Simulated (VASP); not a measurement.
# BW12C12Cl3 in VASP: single point with PBE+D3(BJ)

Aim: the single point of BW12C12Cl3 with PBE+D3(BJ).

Program: VASP 6.6.1. These are calculated values, not measurements. Logs are shortened: lines on timing, memory, paths and dates and some standing lists are left out, and cuts for length are marked.

## Step 1: The cell of the first run

The cell holds a slab with vacuum, 28 atoms: a = 5.811 Å, b = 5.811 Å, c = 20.100 Å, α = 90.00°, β = 90.00°, γ = 120.00°.

## Step 2: Single point, PBE+D3(BJ)

Input file INCAR:

```
PREC = Accurate
ENCUT = 520
EDIFF = 1E-7
ISMEAR = -1
SIGMA = 0.15
LREAL = Auto
LASPH = True
NELM = 100
ALGO = Normal
ISIF = 2
LWAVE = False
LCHARG = False
GGA = PE
IVDW = 12
NBANDS = 140
```

Input file KPOINTS:

```
Automatic mesh
0
Gamma
  2 2 1
```

Input file POSCAR:

```
BW12C12Cl3
1.0
    5.8108000000      0.0000000000      0.0000000000
   -2.9054000000      5.0323000000      0.0000000000
    0.0000000000      0.0000000000     20.1003750000
W C B Cl
12 12 1 3
Direct
    0.0000000000      0.0000000000      0.0497503156
    0.0261346331     -0.0117838762      0.2025633850
    0.0038495198      0.0248395366      0.3694657438
    0.0000049679      0.5000099358      0.0497503156
    0.0224174053      0.4944458796      0.2039713189
    0.0335718749      0.5271148381      0.3614012176
    0.5000000000      0.0000000000      0.0497503156
    0.5185933919     -0.0052858534      0.2009365497
    0.5370194183      0.0004173042      0.3666896762
    0.5000049679      0.5000099358      0.0497503156
    0.5182662863      0.4898952765      0.2003843212
    0.5000132438      0.4776543529      0.3513964292
    0.3333316774      0.1666633547      0.1204007388
    0.3576703386      0.1685312879      0.2723332276
   -0.1632743073      0.1285694414      0.4602302196
    0.3333366453      0.6666732905      0.1204007388
    0.3741964214      0.6743238678      0.2738108120
    0.0554530509      0.3719372851      0.4464095819
    0.8333316774      0.1666633547      0.1204007388
    0.8737931396      0.1604037915      0.2759003252
    0.5685137726     -0.0784333207      0.4752896401
    0.8333366453      0.6666732905      0.1204007388
    0.8500567654      0.6503785545      0.2632786702
    0.8467018637      0.6582278481      0.4281213659
    0.2862169376      0.6526637919      0.4747025864
   -0.0999790955      0.7348528506      0.5747156459
    0.9251601478      0.8664626513      0.9073213808
    1.4615629181      1.2754009101      0.8971026660
```

Potentials or basis: VASP PAW PBE potentials, release 64 (W_sv, C, B, Cl).

Run with:

```console
> cat potpaw_PBE.64/W_sv/POTCAR potpaw_PBE.64/C/POTCAR potpaw_PBE.64/B/POTCAR potpaw_PBE.64/Cl/POTCAR > POTCAR
> mpirun -np 1 vasp_std > vasp.out
```

OUTCAR:

```text
PREC = Accurate
   ENCUT = 520
   EDIFF = 1E-7
   ISMEAR = -1
   LREAL = Auto
   LASPH = True
   NELM = 100
   ISIF = 2
   GGA = PE
   IVDW = 12
 IVDW          = 12

 ion  position               nearest neighbor table
   1  0.000  0.000  0.050-  22 2.20  19 2.20  13 2.20   4 2.91  10 2.91   7 2.91   7 2.91  10 2.91
                             4 2.91  27 2.94   2 3.08
   2  0.026  0.988  0.203-  23 2.09  14 2.18  20 2.20  13 2.27  22 2.32  19 2.49   8 2.84   5 2.86
                            11 2.89  11 2.92   5 2.95   8 2.97   1 3.08   3 3.37
   3  0.004  0.025  0.369-  24 2.19  15 2.28  20 2.31  18 2.44   9 2.65  14 2.65  12 2.79   6 2.84
                             6 2.99  12 3.08   9 3.17   2 3.37
   4  0.000  0.500  0.050-  22 2.20  16 2.20  19 2.20   1 2.91   7 2.91  10 2.91  10 2.91   7 2.91
                             1 2.91   5 3.10
   5  0.022  0.494  0.204-  23 2.04  20 2.22  17 2.26  16 2.30  19 2.36  22 2.48   2 2.86  11 2.90
                             8 2.90   8 2.92  11 2.92   2 2.95   4 3.10   6 3.17
   6  0.034  0.527  0.361-  18 1.97  24 2.09  17 2.46  23 2.51  20 2.53  25 2.61   3 2.84   9 2.84
                            12 2.87  12 2.97   9 2.98   3 2.99   5 3.17
   7  0.500  0.000  0.050-  16 2.20  13 2.20  19 2.20  10 2.91   4 2.91   1 2.91   1 2.91   4 2.91
                            10 2.91   8 3.04
   8  0.519  0.995  0.201-  17 2.18  14 2.21  19 2.27  16 2.32  20 2.34  13 2.42   2 2.84  11 2.88
                             5 2.90   5 2.92  11 2.93   2 2.97   7 3.04   9 3.33
   9  0.537  0.000  0.367-  21 2.26  15 2.41  17 2.49  20 2.49  14 2.58   3 2.65  25 2.82   6 2.84
                            12 2.90  12 2.95   6 2.98   3 3.17   8 3.33
  10  0.500  0.500  0.050-  16 2.20  22 2.20  13 2.20   7 2.91   1 2.91   4 2.91   4 2.91   1 2.91
                             7 2.91  11 3.03
  11  0.518  0.490  0.200-  23 2.09  14 2.17  17 2.22  22 2.26  13 2.29  16 2.43   8 2.88   2 2.89
                             5 2.90   5 2.92   2 2.92   8 2.93  10 3.03  12 3.04
  12  0.500  0.478  0.351-  14 2.22  17 2.26  24 2.33  23 2.50   3 2.79   6 2.87   9 2.90   9 2.95
                             6 2.97  11 3.04   3 3.08
  13  0.333  0.167  0.120-   7 2.20   1 2.20  10 2.20   2 2.27  11 2.29   8 2.42
  14  0.358  0.169  0.272-  11 2.17   2 2.18   8 2.21  12 2.22   9 2.58   3 2.65
  15  0.837  0.129  0.460-  18 1.38  21 1.45   3 2.28   9 2.41
  16  0.333  0.667  0.120-   7 2.20  10 2.20   4 2.20   5 2.30   8 2.32  11 2.43
  17  0.374  0.674  0.274-   8 2.18  11 2.22   5 2.26  12 2.26   6 2.46   9 2.49
  18  0.055  0.372  0.446-  15 1.38  25 1.61   6 1.97   3 2.44
  19  0.833  0.167  0.120-   1 2.20   7 2.20   4 2.20   8 2.27   5 2.36   2 2.49
  20  0.874  0.160  0.276-   2 2.20   5 2.22   3 2.31   8 2.34   9 2.49   6 2.53
  21  0.569  0.922  0.475-  15 1.45  25 1.60   9 2.26
  22  0.833  0.667  0.120-   1 2.20   4 2.20  10 2.20  11 2.26   2 2.32   5 2.48
  23  0.850  0.650  0.263-   5 2.04   2 2.09  11 2.09  12 2.50   6 2.51
  24  0.847  0.658  0.428-   6 2.09   3 2.19  12 2.33
  25  0.286  0.653  0.475-  21 1.60  18 1.61   6 2.61   9 2.82
  26  0.900  0.735  0.575-
  27  0.925  0.866  0.907-   1 2.94
  28  0.462  0.275  0.897-

  LATTYP: Found a hexagonal cell.
 ALAT       =     5.8108000000
 C/A-ratio  =     3.4591407379

  Lattice vectors:

 A1 = (   5.8108000000,   0.0000000000,   0.0000000000)
 A2 = (  -2.9054000000,   5.0323000000,   0.0000000000)
 A3 = (   0.0000000000,   0.0000000000,  20.1003750000)

Analysis of symmetry for initial positions (statically):
=====================================================================
 Subroutine PRICEL returns:
 Original cell was already a primitive cell.

 Routine SETGRP: Setting up the symmetry group for a
 hexagonal supercell.

 Subroutine GETGRP returns: Found  1 space group operations
 (whereof  1 operations were pure point group operations)
 out of a pool of 24 trial point group operations.

The static configuration has the point symmetry C_1 .

Analysis of symmetry for dynamics (positions and initial velocities):
=====================================================================
 Subroutine PRICEL returns:
 Original cell was already a primitive cell.

 Routine SETGRP: Setting up the symmetry group for a
 hexagonal supercell.

 Subroutine GETGRP returns: Found  1 space group operations
 (whereof  1 operations were pure point group operations)
 out of a pool of 24 trial point group operations.

The dynamic configuration has the point symmetry C_1 .

 Subroutine INISYM returns: Found  1 space group operations
 (whereof  1 operations are pure point group operations),
 and found     1 'primitive' translations

----------------------------------------------------------------------------------------

                                     Primitive cell

  volume of cell :     587.7689

  direct lattice vectors                    reciprocal lattice vectors
     5.810800000  0.000000000  0.000000000     0.172093343  0.099358146  0.000000000
    -2.905400000  5.032300000  0.000000000     0.000000000  0.198716293  0.000000000
     0.000000000  0.000000000 20.100375000     0.000000000  0.000000000  0.049750316

  length of vectors
     5.810800000  5.810799639 20.100375000     0.198716280  0.198716293  0.049750316

  position of ions in fractional coordinates (direct lattice)
     0.000000000  0.000000000  0.049750316
     0.026134633  0.988216124  0.202563385
     0.003849520  0.024839537  0.369465744
     0.000004968  0.500009936  0.049750316
     0.022417405  0.494445880  0.203971319
     0.033571875  0.527114838  0.361401218
[... 20 lines left out ...]
     0.925160148  0.866462651  0.907321381
     0.461562918  0.275400910  0.897102666

  ion indices of the primitive-cell ions
   primitive index   ion index
                 1           1
                 2           2
                 3           3
                 4           4
                 5           5
                 6           6
[... 20 lines left out ...]
                27          27
                28          28

----------------------------------------------------------------------------------------

 KPOINTS: Automatic mesh

Automatic generation of k-mesh.
 Grid dimensions read from file:
 generate k-points for:    2    2    1

 Generating k-lattice:

  Cartesian coordinates                     Fractional coordinates (reciprocal lattice)
     0.086046672  0.049679073  0.000000000     0.500000000 -0.000000000  0.000000000
     0.000000000  0.099358146  0.000000000     0.000000000  0.500000000  0.000000000
     0.000000000  0.000000000  0.049750316     0.000000000  0.000000000  1.000000000

  Length of vectors
     0.099358140  0.099358146  0.049750316

  Shift w.r.t. Gamma in fractional coordinates (k-lattice)
     0.000000000  0.000000000  0.000000000

 Subroutine IBZKPT returns following result:
 ===========================================

 Found      4 irreducible k-points:

 Following reciprocal coordinates:
            Coordinates               Weight
  0.000000  0.000000  0.000000      1.000000
  0.500000  0.000000  0.000000      1.000000
  0.000000  0.500000  0.000000      1.000000
  0.500000  0.500000  0.000000      1.000000
   k-points           NKPTS =      4   k-points in BZ     NKDIM =      4   number of bands    NBANDS=    140
   number of dos      NEDOS =    301   number of ions     NIONS =     28
   total plane-waves  NPLWV = 345600
   dimension x,y,z NGX =    48 NGY =   48 NGZ =  150
   dimension x,y,z NGXF=    96 NGYF=   96 NGZF=  300
   ions per type =              12  12   1   3
   NGX,Y,Z   is equivalent  to a cutoff of  13.73, 13.73, 12.41 a.u.
   NGXF,Y,Z  is equivalent  to a cutoff of  27.47, 27.47, 24.81 a.u.
 SYSTEM =  unknown system
   PREC   = accura    normal or accurate (medium, high low for compatibility)
   ISTART =      0    job   : 0-new  1-cont  2-samecut
   ICHARG =      2    charge: 1-file 2-atom 10-const
   ISPIN  =      1    spin polarized calculation?
   LNONCOLLINEAR =      F non collinear calculations
   LSORBIT =      F    spin-orbit coupling
   LASPH  =      T    aspherical Exc in radial PAW
   ENCUT  =  520.0 eV  38.22 Ry    6.18 a.u.  10.80 10.80 37.37*2*pi/ulx,y,z
   NELM   =    100;   NELMIN=  2; NELMDL= -5     # of ELM steps
   EDIFF  = 0.1E-06   stopping-criterion for ELM
   LREAL  =      T    real-space projection
   EDIFFG = 0.1E-05   stopping-criterion for IOM
   NSW    =      0    number of steps for IOM
   IBRION =     -1    ionic relax: 0-MD 1-quasi-New 2-CG
   NFREE  =      0    steps in history (QN), initial steepest desc. (CG)
   ISIF   =      2    stress and relaxation
   ISYM   =      2    0-nonsym 1-usesym 2-fastsym
   POTIM  = 0.5000    time-step for ionic-motion
   TEBEG  =    0.0;   TEEND  =   0.0 temperature during run
   PSTRESS=    0.0 pullay stress
   NELECT =     240.0000    total number of electrons
   NUPDOWN=      -1.0000    fix difference up-down
   EMIN   =  10.00;   EMAX   =-10.00  energy-range for DOS
   EFERMI =   0.00;   METHOD = LEGACY
   ISMEAR =    -1;   SIGMA  =   0.15  broadening in eV -4-tet -1-fermi 0-gaus
   EFERMI_NEDOS =   21; number of points for ismear=-14 and -15
   IALGO  =     38    algorithm
   IMIX   =      4    mixing-type and parameters
     AMIX     =   0.40;   BMIX     =  1.00
     AMIX_MAG =   1.60;   BMIX_MAG =  1.00
  volume/ion in A,a.u.               =      20.99       141.66
  Fermi-wavevector in a.u.,A,eV,Ry     =   1.214534  2.295137 20.069859  1.475093
  Thomas-Fermi vector in A             =   2.349951
   LORBIT       =      0    0 simple, 1 ext, 2 COOP (PROOUT), +10 PAW based schemes
   GGA     = PE    functional components
   LHFCALC =     F    Hartree Fock is set to
   AEXX    =    0.0000 exact exchange contribution
   IVDW    =    12    specifies the selected vdW correction
   LEPSILON=     F    determine dielectric tensor
   LRPA    =     F    only Hartree local field effects (RPA)
 non-spin polarized calculation
  energy-cutoff  :      520.00
  volume of cell :      587.77
 maximum number of plane-waves:     15868
 NGX is ok and might be reduce to    48

 number of electron     239.9999993 magnetization

 Free energy of the ion-electron system (eV)
  ---------------------------------------------------
  ext. energy  EPLUGINS =         0.00000000
  ---------------------------------------------------
  free energy    TOTEN  =      -259.66407557 eV

  energy without entropy =     -258.76527299  energy(sigma->0) =     -259.21467428

 E-fermi :   2.1493     XC(G=0):  -8.5276

 val. band max:        2.1467564771   @ k =   0.0000   0.0000   0.0000
 cond. band min:       2.2184114533   @ k =   0.0000   0.0000   0.0000
 fundamental gap:      0.0716549762
 Fermi energy:         2.1492691684

 k-point     1 :       0.0000    0.0000    0.0000
  band No.  band energies     occupation
      1     -72.2203      2.00000
      2     -72.1798      2.00000
      3     -72.1379      2.00000
      4     -72.0772      2.00000
      5     -72.0350      2.00000
      6     -72.0100      2.00000
[... 124 lines left out ...]
    131       4.2677      0.00000
    132       4.3278      0.00000

 k-point     2 :       0.5000    0.0000    0.0000
  band No.  band energies     occupation
      1     -72.2079      2.00000
      2     -72.1907      2.00000
      3     -72.1385      2.00000
      4     -72.0563      2.00000
      5     -72.0507      2.00000
      6     -72.0111      2.00000
[... 124 lines left out ...]
    131       3.8287      0.00003
    132       3.9571      0.00001

 k-point     3 :       0.0000    0.5000    0.0000
  band No.  band energies     occupation
      1     -72.2092      2.00000
      2     -72.1897      2.00000
      3     -72.1380      2.00000
      4     -72.0542      2.00000
      5     -72.0529      2.00000
      6     -72.0108      2.00000
[... 124 lines left out ...]
    131       3.8459      0.00002
    132       3.9464      0.00001

 k-point     4 :       0.5000    0.5000    0.0000
  band No.  band energies     occupation
      1     -72.2123      2.00000
      2     -72.1840      2.00000
      3     -72.1408      2.00000
      4     -72.0636      2.00000
      5     -72.0352      2.00000
      6     -72.0218      2.00000
[... 124 lines left out ...]
    131       3.7216      0.00006
    132       3.8141      0.00003
 [bands above 132 left out]

------------------------ aborting loop because EDIFF is reached ----------------------------------------

 Edisp (eV)   -8.49128

 E8    (eV) :    -3.9144

  FORCE on cell =-STRESS in cart. coord.  units (eV):
  Direction    XX          YY          ZZ          XY          YZ          ZX
  --------------------------------------------------------------------------------------
  -------------------------------------------------------------------------------------
  Total     -30.87180   -41.36699   -87.75006    -9.98785    -3.44284    -1.65336
  in kB     -84.15230  -112.76072  -239.19461   -27.22550    -9.38472    -4.50684
  external pressure =     -145.37 kB  Pullay stress =        0.00 kB

 VOLUME and BASIS-vectors are now :
 -----------------------------------------------------------------------------
  energy-cutoff  :      520.00
  volume of cell :      587.77
      direct lattice vectors                 reciprocal lattice vectors
     5.810800000  0.000000000  0.000000000     0.172093343  0.099358146  0.000000000
    -2.905400000  5.032300000  0.000000000     0.000000000  0.198716293  0.000000000
     0.000000000  0.000000000 20.100375000     0.000000000  0.000000000  0.049750316

 POSITION                                       TOTAL-FORCE (eV/Angst)
 -----------------------------------------------------------------------------------
      0.00000      0.00000      1.00000         0.104941     -0.599960      1.178899
     -2.71930      4.97300      4.07160        -2.010961      1.010435     -0.705216
     -0.04980      0.12500      7.42640         1.227382     -1.213746     -1.523282
     -1.45270      2.51620      1.00000        -0.067561     -0.045879      2.752746
     -1.30630      2.48820      4.09990         0.060076     -0.506188     -1.055509
     -1.33640      2.65260      7.26430        -1.933406      1.678230     -4.156944
[... 20 lines left out ...]
      2.85850      4.36030     18.23750         0.188602     -0.062573      1.664360
      1.88190      1.38590     18.03210        -0.038809      0.504048      1.445038
 -----------------------------------------------------------------------------------
    total drift:                               -0.006703     -0.005759     -0.038286

  FREE ENERGIE OF THE ION-ELECTRON SYSTEM (eV)
  ---------------------------------------------------
  free  energy   TOTEN  =      -268.1553561982 eV

  energy  without entropy=     -267.2565536136  energy(sigma->0) =     -267.70595491
```

Run time: 31 min. Hardware: 1 thread of Intel Xeon Platinum 8259CL at 2.50GHz (Skylake/Cascade Lake), shared host; peak memory 0.83 GiB.

What came out:

| Quantity | Value |
| --- | --- |
| Free energy | -268.1554 eV |
| Largest force | 4.882 eV/Å |
| Band gap on the k mesh | zero (bands 120 and 121 overlap by 0.80 eV) |
| Dispersion energy per atom | -0.303 eV |

Forces in eV/Å, atoms in the order of the input:
```
W    0.105 -0.600  1.179
W   -2.011  1.010 -0.705
W    1.227 -1.214 -1.523
W   -0.068 -0.046  2.753
W    0.060 -0.506 -1.056
W   -1.933  1.678 -4.157
W    0.057  0.306  2.278
W    0.480  0.201  0.384
W   -1.199 -1.233 -2.511
W    0.419 -0.446  1.625
W   -0.591  0.670 -0.474
W    1.979  1.387 -1.265
C    0.513 -0.175 -0.141
C    0.548 -0.175  0.739
C   -2.602 -3.562 -0.073
C    0.388  0.033 -0.138
C   -0.626 -0.343  0.807
C    2.061  0.516  3.502
C    0.473 -0.078 -0.010
C   -0.982 -0.118  0.536
C   -0.032  0.244 -1.612
C    0.457 -0.055 -0.314
C   -0.318 -0.064  2.312
C   -0.622  0.613 -2.721
B    1.595  1.732 -1.382
Cl   0.468 -0.219 -1.145
Cl   0.189 -0.063  1.664
Cl  -0.039  0.504  1.445
```

Caveat: the k points lie up to 0.62 Å⁻¹ apart, too coarse for converged energies and pressures of a metal; there is no dipole correction, which matters where the two faces differ; spin-orbit coupling is left out, which moves the levels of the heavy elements.

The gap in the log of VASP goes by the Fermi energy; the results here count the filled bands.